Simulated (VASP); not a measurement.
# ReS (Fm-3m) in VASP: notebook, part 2 of 2

VASP 6.6.1. Earlier steps stand in the parts before.

## 3. Single point, PBE

Input file INCAR:

```
ALGO = Normal
EDIFF = 1E-6
ENCUT = 600
GGA = PE
GGA_COMPAT = F
ISIF = 2
ISMEAR = 0
LASPH = T
LCHARG = F
LREAL = F
LWAVE = F
NBANDS = 14
NELM = 120
PREC = Accurate
SIGMA = 0.1
```

Input file KPOINTS:

```
k-points
0
Gamma
  14 14 14
```

Input file POSCAR:

```
ReS
1.0
    0.0000000000      2.3942221461      2.3942221461
    2.3942221461      0.0000000000      2.3942221461
    2.3942221461      2.3942221461      0.0000000000
Re S
1 1
Direct
    0.0000000000      0.0000000000      0.0000000000
    0.5000000000      0.5000000000      0.5000000000
```

Potentials or basis: VASP PAW PBE potentials, release 64 (Re, S).

Started as:

```console
> cat potpaw_PBE.64/Re/POTCAR potpaw_PBE.64/S/POTCAR > POTCAR
> mpirun -np 1 vasp_std > vasp.out
```

OUTCAR:

```text
EDIFF = 1E-6
   ENCUT = 600
   GGA = PE
   ISIF = 2
   ISMEAR = 0
   LASPH = T
   LREAL = F
   NELM = 120
   PREC = Accurate

 ion  position               nearest neighbor table
   1  0.000  0.000  0.000-   2 2.39   2 2.39   2 2.39   2 2.39   2 2.39   2 2.39
   2  0.500  0.500  0.500-   1 2.39   1 2.39   1 2.39   1 2.39   1 2.39   1 2.39

  LATTYP: Found a face centered cubic cell.
 ALAT       =     4.7884442922

  Lattice vectors:

 A1 = (   0.0000000000,   2.3942221461,   2.3942221461)
 A2 = (   2.3942221461,   0.0000000000,   2.3942221461)
 A3 = (   2.3942221461,   2.3942221461,   0.0000000000)

Analysis of symmetry for initial positions (statically):
=====================================================================
 Subroutine PRICEL returns:
 Original cell was already a primitive cell.

 Routine SETGRP: Setting up the symmetry group for a
 face centered cubic supercell.

 Subroutine GETGRP returns: Found 48 space group operations
 (whereof 48 operations were pure point group operations)
 out of a pool of 48 trial point group operations.

The static configuration has the point symmetry O_h .

Analysis of symmetry for dynamics (positions and initial velocities):
=====================================================================
 Subroutine PRICEL returns:
 Original cell was already a primitive cell.

 Routine SETGRP: Setting up the symmetry group for a
 face centered cubic supercell.

 Subroutine GETGRP returns: Found 48 space group operations
 (whereof 48 operations were pure point group operations)
 out of a pool of 48 trial point group operations.

The dynamic configuration has the point symmetry O_h .

 Subroutine INISYM returns: Found 48 space group operations
 (whereof 48 operations are pure point group operations),
 and found     1 'primitive' translations

----------------------------------------------------------------------------------------

                                     Primitive cell

  volume of cell :      27.4488

  direct lattice vectors                    reciprocal lattice vectors
     0.000000000  2.394222146  2.394222146    -0.208836094  0.208836094  0.208836094
     2.394222146  0.000000000  2.394222146     0.208836094 -0.208836094  0.208836094
     2.394222146  2.394222146  0.000000000     0.208836094  0.208836094 -0.208836094

  length of vectors
     3.385941430  3.385941430  3.385941430     0.361714724  0.361714724  0.361714724

  position of ions in fractional coordinates (direct lattice)
     0.000000000  0.000000000  0.000000000
     0.500000000  0.500000000  0.500000000

  ion indices of the primitive-cell ions
   primitive index   ion index
                 1           1
                 2           2

----------------------------------------------------------------------------------------

 KPOINTS: k-points

Automatic generation of k-mesh.
 Grid dimensions read from file:
 generate k-points for:   14   14   14

 Generating k-lattice:

  Cartesian coordinates                     Fractional coordinates (reciprocal lattice)
    -0.014916864  0.014916864  0.014916864     0.071428571  0.000000000  0.000000000
     0.014916864 -0.014916864  0.014916864     0.000000000  0.071428571  0.000000000
[... 41 lines left out ...]
   number of dos      NEDOS =    301   number of ions     NIONS =      2
   total plane-waves  NPLWV =  21952
   dimension x,y,z NGX =    28 NGY =   28 NGZ =   28
   dimension x,y,z NGXF=    56 NGYF=   56 NGZF=   56
   ions per type =               1   1
   NGX,Y,Z   is equivalent  to a cutoff of  13.75, 13.75, 13.75 a.u.
   NGXF,Y,Z  is equivalent  to a cutoff of  27.50, 27.50, 27.50 a.u.
 SYSTEM =  unknown system
   PREC   = accura    normal or accurate (medium, high low for compatibility)
   ISTART =      0    job   : 0-new  1-cont  2-samecut
   ICHARG =      2    charge: 1-file 2-atom 10-const
   ISPIN  =      1    spin polarized calculation?
   LNONCOLLINEAR =      F non collinear calculations
   LSORBIT =      F    spin-orbit coupling
   LASPH  =      T    aspherical Exc in radial PAW
   ENCUT  =  600.0 eV  44.10 Ry    6.64 a.u.   6.76  6.76  6.76*2*pi/ulx,y,z
   NELM   =    120;   NELMIN=  2; NELMDL= -5     # of ELM steps
   EDIFF  = 0.1E-05   stopping-criterion for ELM
   LREAL  =      F    real-space projection
   EDIFFG = 0.1E-04   stopping-criterion for IOM
   NSW    =      0    number of steps for IOM
   IBRION =     -1    ionic relax: 0-MD 1-quasi-New 2-CG
   NFREE  =      0    steps in history (QN), initial steepest desc. (CG)
   ISIF   =      2    stress and relaxation
   ISYM   =      2    0-nonsym 1-usesym 2-fastsym
   POTIM  = 0.5000    time-step for ionic-motion
   TEBEG  =    0.0;   TEEND  =   0.0 temperature during run
   PSTRESS=    0.0 pullay stress
   NELECT =      13.0000    total number of electrons
   NUPDOWN=      -1.0000    fix difference up-down
   EMIN   =  10.00;   EMAX   =-10.00  energy-range for DOS
   EFERMI =   0.00;   METHOD = LEGACY
   ISMEAR =     0;   SIGMA  =   0.10  broadening in eV -4-tet -1-fermi 0-gaus
   EFERMI_NEDOS =   21; number of points for ismear=-14 and -15
   IALGO  =     38    algorithm
   IMIX   =      4    mixing-type and parameters
     AMIX     =   0.40;   BMIX     =  1.00
     AMIX_MAG =   1.60;   BMIX_MAG =  1.00
  volume/ion in A,a.u.               =      13.72        92.62
  Fermi-wavevector in a.u.,A,eV,Ry     =   1.276091  2.411462 22.155825  1.628407
  Thomas-Fermi vector in A             =   2.408766
   LORBIT       =      0    0 simple, 1 ext, 2 COOP (PROOUT), +10 PAW based schemes
   GGA     = PE    functional components
   LHFCALC =     F    Hartree Fock is set to
   AEXX    =    0.0000 exact exchange contribution
   IVDW    =     0    specifies the selected vdW correction
   LEPSILON=     F    determine dielectric tensor
   LRPA    =     F    only Hartree local field effects (RPA)
 non-spin polarized calculation
 Gauss-broadening in eV      SIGMA  =   0.10
  energy-cutoff  :      600.00
  volume of cell :       27.45
 maximum number of plane-waves:       941
   NGX = 13   NGY = 13   NGZ = 13

 number of electron      13.0000001 magnetization

 Free energy of the ion-electron system (eV)
  ---------------------------------------------------
  ext. energy  EPLUGINS =         0.00000000
  ---------------------------------------------------
  free energy    TOTEN  =       -14.33766645 eV

  energy without entropy =      -14.32215320  energy(sigma->0) =      -14.32990983

 E-fermi :  10.2778     XC(G=0): -12.8632

 val. band max:       10.2720046955   @ k =  -0.2857   0.4286   0.2143
 cond. band min:      10.2863214790   @ k =  -0.2857   0.2143   0.0714
 fundamental gap:      0.0143167835
 Fermi energy:        10.2777661906

 k-point     1 :       0.0000    0.0000    0.0000
  band No.  band energies     occupation
      1      -7.4458      2.00000
      2       6.9744      2.00000
      3       6.9744      2.00000
      4       6.9744      2.00000
      5       7.1230      2.00000
      6       7.1230      2.00000
      7       7.1230      2.00000
      8       7.4530      2.00000
      9       7.4530      2.00000
     10      13.5215      0.00000
     11      19.1430      0.00000
     12      23.9636      0.00000
     13      23.9636      0.00000
     14      23.9636      0.00000
[... 377 lines left out ...]
      1      -6.2968      2.00000
      2       2.4185      2.00000
      3       4.2568      2.00000
      4       4.6530      2.00000
      5       7.0023      2.00000
      6       8.5673      2.00000
      7       9.6520      2.00000
      8      10.7441      0.00000
      9      12.3411      0.00000
     10      17.2011      0.00000
     11      18.7367      0.00000
     12      20.2139      0.00000
     13      20.2869      0.00000
     14      22.6575      0.00000

 [... further k-points ...]

------------------------ aborting loop because EDIFF is reached ----------------------------------------

  FORCE on cell =-STRESS in cart. coord.  units (eV):
  Direction    XX          YY          ZZ          XY          YZ          ZX
  --------------------------------------------------------------------------------------
  -------------------------------------------------------------------------------------
  Total        3.8299831      3.8299831      3.8299831     -0.0000000     -0.0000000      0.0000000
  in kB      223.5548609    223.5548609    223.5548609     -0.0000000     -0.0000000      0.0000000
  external PRESSURE =     223.5548609 kB  Pullay stress =       0.0000000 kB

 VOLUME and BASIS-vectors are now :
 -----------------------------------------------------------------------------
  energy-cutoff  :      600.00
  volume of cell :       27.45
      direct lattice vectors                 reciprocal lattice vectors
     0.000000000  2.394222146  2.394222146    -0.208836094  0.208836094  0.208836094
     2.394222146  0.000000000  2.394222146     0.208836094 -0.208836094  0.208836094
     2.394222146  2.394222146  0.000000000     0.208836094  0.208836094 -0.208836094

 POSITION                                       TOTAL-FORCE (eV/Angst)
 -----------------------------------------------------------------------------------
      0.00000      0.00000      0.00000         0.000000      0.000000      0.000000
      2.39422      2.39422      2.39422        -0.000000     -0.000000     -0.000000
 -----------------------------------------------------------------------------------
    total drift:                                0.000000      0.000000      0.000000

  FREE ENERGIE OF THE ION-ELECTRON SYSTEM (eV)
  ---------------------------------------------------
  free  energy   TOTEN  =       -14.3376664513 eV

  energy  without entropy=      -14.3221532001  energy(sigma->0) =      -14.32990983
```

Run time: 55 s. Hardware: 1 thread of Intel Xeon 8481C, shared host; peak memory 0.19 GiB.

What came out:

| Item | Value |
| --- | --- |
| Free energy | -14.3377 eV |
| Pressure | 22.4 GPa |
| Band gap on the k mesh | zero (an odd number of electrons rules out a gap without spin polarisation) |

Caveat: the cell stands under pressure; spin-orbit coupling is left out, which moves the levels of the heavy elements; an odd number of electrons without spin polarisation forces a metal; a magnetic or distorted state may lie lower.

## 4. Single point, PBE

Input file INCAR:

```
PREC = Accurate
ENCUT = 600
EDIFF = 1E-6
ISMEAR = 0
SIGMA = 0.1
LREAL = False
LASPH = True
NELM = 120
ALGO = Normal
ISIF = 2
LWAVE = False
LCHARG = False
GGA = PE
NBANDS = 14
GGA_COMPAT = False
```

Input file KPOINTS:

```
regular mesh
0
Gamma
  14 14 14
```

Input file POSCAR:

```
ReS
1.0
    0.0000000000      2.6013323207      2.6013323207
    2.6013323207      0.0000000000      2.6013323207
    2.6013323207      2.6013323207      0.0000000000
Re S
1 1
Direct
    0.0000000000      0.0000000000      0.0000000000
    0.5000000000      0.5000000000      0.5000000000
```

Potentials or basis: VASP PAW PBE potentials, release 64 (Re, S).

Started as:

```console
> cat potpaw_PBE.64/Re/POTCAR potpaw_PBE.64/S/POTCAR > POTCAR
> mpirun -np 1 vasp_std > vasp.out
```

OUTCAR:

```text
PREC = Accurate
   ENCUT = 600
   EDIFF = 1E-6
   ISMEAR = 0
   LREAL = False
   LASPH = True
   NELM = 120
   ISIF = 2
   GGA = PE

 ion  position               nearest neighbor table
   1  0.000  0.000  0.000-   2 2.60   2 2.60   2 2.60   2 2.60   2 2.60   2 2.60
   2  0.500  0.500  0.500-   1 2.60   1 2.60   1 2.60   1 2.60   1 2.60   1 2.60

  LATTYP: Found a face centered cubic cell.
 ALAT       =     5.2026646414

  Lattice vectors:

 A1 = (   0.0000000000,   2.6013323207,   2.6013323207)
[... 595 lines left out ...]
------------------------ aborting loop because EDIFF is reached ----------------------------------------

  FORCE on cell =-STRESS in cart. coord.  units (eV):
  Direction    XX          YY          ZZ          XY          YZ          ZX
  --------------------------------------------------------------------------------------
  -------------------------------------------------------------------------------------
  Total       -4.7428640     -4.7428640     -4.7428640      0.0000000      0.0000000     -0.0000000
  in kB     -215.8409031   -215.8409031   -215.8409031      0.0000000      0.0000000     -0.0000000
  external PRESSURE =    -215.8409031 kB  Pullay stress =       0.0000000 kB

 VOLUME and BASIS-vectors are now :
 -----------------------------------------------------------------------------
  energy-cutoff  :      600.00
  volume of cell :       35.21
      direct lattice vectors                 reciprocal lattice vectors
     0.000000000  2.601332321  2.601332321    -0.192209198  0.192209198  0.192209198
     2.601332321  0.000000000  2.601332321     0.192209198 -0.192209198  0.192209198
     2.601332321  2.601332321  0.000000000     0.192209198  0.192209198 -0.192209198

 POSITION                                       TOTAL-FORCE (eV/Angst)
 -----------------------------------------------------------------------------------
      0.00000      0.00000      0.00000        -0.000000     -0.000000     -0.000000
      2.60133      2.60133      2.60133         0.000000      0.000000      0.000000
 -----------------------------------------------------------------------------------
    total drift:                               -0.000000      0.000000      0.000000

  FREE ENERGIE OF THE ION-ELECTRON SYSTEM (eV)
  ---------------------------------------------------
  free  energy   TOTEN  =       -14.0920073609 eV

  energy  without entropy=      -14.0685655623  energy(sigma->0) =      -14.08028646
```

OSZICAR:

```text
N       E                     dE             d eps       ncg     rms          rms(c)
DAV:   1     0.419687067827E+02    0.41969E+02   -0.62819E+03  4556   0.102E+03
DAV:   2    -0.126682571449E+02   -0.54637E+02   -0.50210E+02  4850   0.223E+02
DAV:   3    -0.147225426605E+02   -0.20543E+01   -0.20357E+01  4392   0.462E+01
DAV:   4    -0.147360457593E+02   -0.13503E-01   -0.13477E-01  3814   0.280E+00
DAV:   5    -0.147365486380E+02   -0.50288E-03   -0.50281E-03  4538   0.562E-01    0.186E+01
DAV:   6    -0.141298262128E+02    0.60672E+00   -0.21429E+00  4988   0.333E+01    0.643E+00
DAV:   7    -0.140972750495E+02    0.32551E-01   -0.15271E-01  4906   0.622E+00    0.398E+00
DAV:   8    -0.140921220933E+02    0.51530E-02   -0.28467E-02  4788   0.277E+00    0.420E-01
DAV:   9    -0.140919466581E+02    0.17544E-03   -0.10865E-03  4298   0.252E-01    0.259E-01
DAV:  10    -0.140920172338E+02   -0.70576E-04   -0.26517E-04  4842   0.323E-01    0.298E-02
DAV:  11    -0.140920087619E+02    0.84720E-05   -0.12161E-05  4644   0.935E-02    0.167E-02
DAV:  12    -0.140920072867E+02    0.14752E-05   -0.82983E-07  2420   0.948E-03    0.181E-03
DAV:  13    -0.140920073609E+02   -0.74280E-07   -0.21393E-07  1912   0.859E-03
   1 F= -.14092007E+02 E0= -.14080286E+02  d E =-.234418E-01
```

Run time: 64 s. Hardware: 1 thread of Intel Xeon 8481C, shared host; peak memory 0.22 GiB.

What came out:

- Free energy: -14.0920 eV
- Pressure: -21.6 GPa
- Band gap on the k mesh: zero (an odd number of electrons rules out a gap without spin polarisation)

Levels at points of the mesh, in eV from the Fermi level:
| k point | band 3 | band 4 | band 5 | band 6 | band 7 | band 8 | band 9 | band 10 |
| --- | --- | --- | --- | --- | --- | --- | --- | --- |
| (0.00, 0.00, 0.00) | -2.78 | -2.78 | -2.07 | -2.07 | -2.07 | -1.80 | -1.80 | 1.16 |
| (0.50, 0.00, 0.00) | -5.67 | -5.67 | -0.19 | -0.19 | 0.17 | 2.61 | 4.06 | 4.06 |
| (0.50, 0.50, 0.00) | -4.08 | -4.08 | -3.55 | -0.96 | 0.27 | 0.39 | 0.39 | 1.50 |

Caveat: the cell stands under tension; spin-orbit coupling is left out, which moves the levels of the heavy elements; an odd number of electrons without spin polarisation forces a metal; a magnetic or distorted state may lie lower.

## 5. The runs side by side

```csv
spin,cell,k mesh,gap on the mesh (eV),pressure (GPa)
collinear,"a = 3.527, b = 3.527, c = 7.054 Å, angles 60.0°, 4 atoms, atomic positions A",14 × 14 × 7,none,-4.4
off,"a = 3.386 Å, angles 60.0°, 2 atoms, atomic positions B",14 × 14 × 14,none,22.4
off,"a = 3.679 Å, angles 60.0°, 2 atoms, atomic positions B",14 × 14 × 14,none,-21.6
```

Alike in all rows: task single point; level PBE; potentials or basis VASP PAW PBE potentials, release 64 (Re, S); cutoff (eV) 600; smearing gaussian 0.1 eV.

Caveats: spin-orbit coupling is left out, which moves the levels of the heavy elements; the cell stands under tension (at least some runs); an odd number of electrons without spin polarisation forces a metal (at least some runs); a magnetic or distorted state may lie lower (at least some runs); the cell stands under pressure (at least some runs).

Absolute energies hang on the potentials; compare differences alone.

The gap in the log of VASP goes by the Fermi energy; the results here count the filled bands.